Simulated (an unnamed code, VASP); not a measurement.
Ge: VASP beside the unnamed code

POSCAR

```
Ge
1.0
    0.0000000000      1.6912230373      1.6912230373
    1.6912230373      0.0000000000      1.6912230373
    1.6912230373      1.6912230373      0.0000000000
Ge
1
Direct
    0.0000000000      0.0000000000      0.0000000000
```

INCAR.step1

```
SYSTEM = Ge
PREC     = Accurate       ! precision mode
ENCUT    = 550            ! plane-wave cutoff, eV
ISMEAR   = 0              ! smearing method
SIGMA    = 0.1            ! smearing width, eV
LREAL    = .FALSE.        ! projectors in reciprocal space
LASPH    = .TRUE.         ! aspherical terms in the spheres
NELM     = 120            ! most SCF steps
GGA      = PE             ! functional
ALGO     = Normal         ! electronic algorithm
EDIFF    = 1E-5           ! SCF threshold, eV
LWAVE    = .TRUE.         ! write WAVECAR
LCHARG   = .FALSE.        ! write CHGCAR
GGA_COMPAT= .FALSE.      
IBRION   = 2              ! ionic algorithm
ISIF     = 3              ! what is computed and relaxed
EDIFFG   = -0.005         ! ionic threshold
NELMIN   = 4            
NSW      = 100            ! ionic steps
```

Contents of INCAR.step2:

```
SYSTEM = Ge
PREC     = Accurate       ! precision mode
ENCUT    = 550            ! plane-wave cutoff, eV
EDIFF    = 1E-7           ! SCF threshold, eV
ISMEAR   = 0              ! smearing method
SIGMA    = 0.1            ! smearing width, eV
LREAL    = .FALSE.        ! projectors in reciprocal space
LASPH    = .TRUE.         ! aspherical terms in the spheres
NELM     = 120            ! most SCF steps
ALGO     = Normal         ! electronic algorithm
ISIF     = 3              ! what is computed and relaxed
LWAVE    = .FALSE.        ! write WAVECAR
LCHARG   = .FALSE.        ! write CHGCAR
METAGGA  = R2SCAN         ! meta-GGA
LMIXTAU  = .TRUE.       
IBRION   = 2              ! ionic algorithm
NSW      = 80             ! ionic steps
EDIFFG   = -0.05          ! ionic threshold
ISTART   = 1            
GGA_COMPAT= .FALSE.      
NELMIN   = 4
```

The input KPOINTS:

```
Automatic mesh
0
G
  10 10 10
  0 0 0
```

Input for the unnamed code:

```yaml
crystal:
  lattice:
    - [0.0, 1.6912230373, 1.6912230373]
    - [1.6912230373, 0.0, 1.6912230373]
    - [1.6912230373, 1.6912230373, 0.0]
  atoms:
    - { symbol: Ge, position: [0.0, 0.0, 0.0] }
basis:
  ecutwfc: 500
kpoints:
  mp_grid: { grid: [10, 10, 10] }
hamiltonian:
  xc: r2scan
scf:
  occupations: { method: gaussian, width: 0.1 }
output:
  forces: true
  stress: true
  eigenvalues: true
relax:
  adjacent_minimum: "off"
  f_tol: 0.05
  max_steps: 60
  cell: { stress_tol: 0.5 }
```

Alike in both runs: task relaxation of cell and atoms; functional r2SCAN; k mesh 10 × 10 × 10; occupations gaussian, width 0.1 eV; no spin polarisation.

|  | VASP | unnamed code |
| --- | --- | --- |
| version | VASP 6.6.1 | unnamed code |
| potentials or method | VASP PAW PBE potentials, release 64 (Ge_d) | scalar-relativistic, plane waves, PAW |
| plane-wave cutoff (eV) | 550 | 500 |
| valence electrons in the cell | 14 | 14 |

```tsv
	VASP	unnamed code	unnamed code less VASP
gap on the k mesh at the Fermi level, each at its own relaxed structure (eV)	none	none	-
relaxed volume (Å³/atom)	19.00	18.88	-0.113
relaxed length of the cell vector where the two differ most in proportion (Å)	2.995	2.989	-0.0059
```

VASP's potentials were made for PBE, not for r2SCAN. A gap of «none» marks a metal or a gap that the smearing closes.

Noted on VASP's run: the volume moved by over 15 %.

Cost of the runs:

- unnamed code: 15 s of wall time on 1 thread of a virtual AMD Turin (Zen 5), started by `dft run input.yaml --threads 1 --pin off --max-ram 2560MiB --backend cpu --events-out ev --progress --plain --runs-dir out`.

Each run was timed once on a shared host, so it is rough. The unnamed code's time covers its whole relaxation, of 11 steps. The unnamed code was a development build. These times show the scale of the cost.
